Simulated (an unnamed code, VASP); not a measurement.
AgCl: VASP beside the unnamed code

Contents of INCAR:

```
SYSTEM = AgCl
  PREC = Accurate
  ENCUT = 520
  EDIFF = 1E-7
  ISMEAR = 0
  SIGMA = 0.1
  LREAL = .FALSE.
  LASPH = .TRUE.
  NELM = 100
  ALGO = Normal
  ISIF = 2
  LWAVE = .FALSE.
  LCHARG = .FALSE.
  GGA = PE
  NBANDS = 16
```

KPOINTS

```
Automatic mesh
0
G
  6 6 6
  0 0 0
```

The input POSCAR:

```
AgCl
1.0
    0.0000000000      2.9545526100      2.9545526100
    2.9545526100      0.0000000000      2.9545526100
    2.9545526100      2.9545526100      0.0000000000
Ag Cl
1 1
Direct
    0.0000000000      0.0000000000      0.0000000000
    0.2500000000      0.2500000000      0.2500000000
```

Input for the unnamed code:

```yaml
crystal:
  lattice:
    - [0.0, 2.95455261, 2.95455261]
    - [2.95455261, 0.0, 2.95455261]
    - [2.95455261, 2.95455261, 0.0]
  atoms:
    - { symbol: Ag, position: [0.0, 0.0, 0.0] }
    - { symbol: Cl, position: [0.25, 0.25, 0.25] }
basis:
  ecutwfc: 420
kpoints:
  mp_grid: { grid: [6, 6, 6] }
hamiltonian:
  xc: pbe
scf:
  occupations: { method: gaussian, width: 0.1 }
  lower_state_search: "off"
output:
  forces: true
  stress: true
  eigenvalues: true
```

Change from the starting cell: species swapped into the GaP type (F-43m, No. 216).

Alike in both runs: task single point; functional PBE; k mesh 6 × 6 × 6; occupations gaussian, width 0.1 eV; no spin polarisation.

```csv
,VASP,unnamed code
version,VASP 6.6.1,unnamed code
potentials or method,"VASP PAW PBE potentials, release 64 (Ag, Cl)","scalar-relativistic, plane waves, PAW"
plane-wave cutoff (eV),520,420
valence electrons in the cell,18,26
```

VASP gave:

* gap on the k mesh at the Fermi level (eV): 1.21
* least direct gap on the mesh (eV): 1.21
* pressure (GPa): 2.6

Task: Estimate the unnamed code's values.

Result: gap on the k mesh at the Fermi level (eV): 1.21; least direct gap on the mesh (eV): 1.21; pressure (GPa): 2.7.

With one functional, cell and mesh, what is left measures potentials, basis and numerics. VASP's potentials hold 18 valence electrons a cell and the unnamed code's 26, so a difference there can come from the potentials and not from the codes.

Run times:

|  | VASP | unnamed code |
| --- | --- | --- |
| wall time | not given | 1.7 s |
| run on | 1 core | 1 thread |
| processor | Intel Xeon Platinum 8488C (Sapphire Rapids) | Arm Neoverse V2 |
| launch command | `mpirun -np 1 vasp_std > vasp.out` | `dft run input.yaml --threads 1 --pin off --max-ram 2048MiB --backend cpu --events-out ev --progress --plain --runs-dir out` |

Each run was timed once on a shared host, so it is rough. A run may also have computed things that aren't shown. The unnamed code was a development build. These times show the scale of the cost.
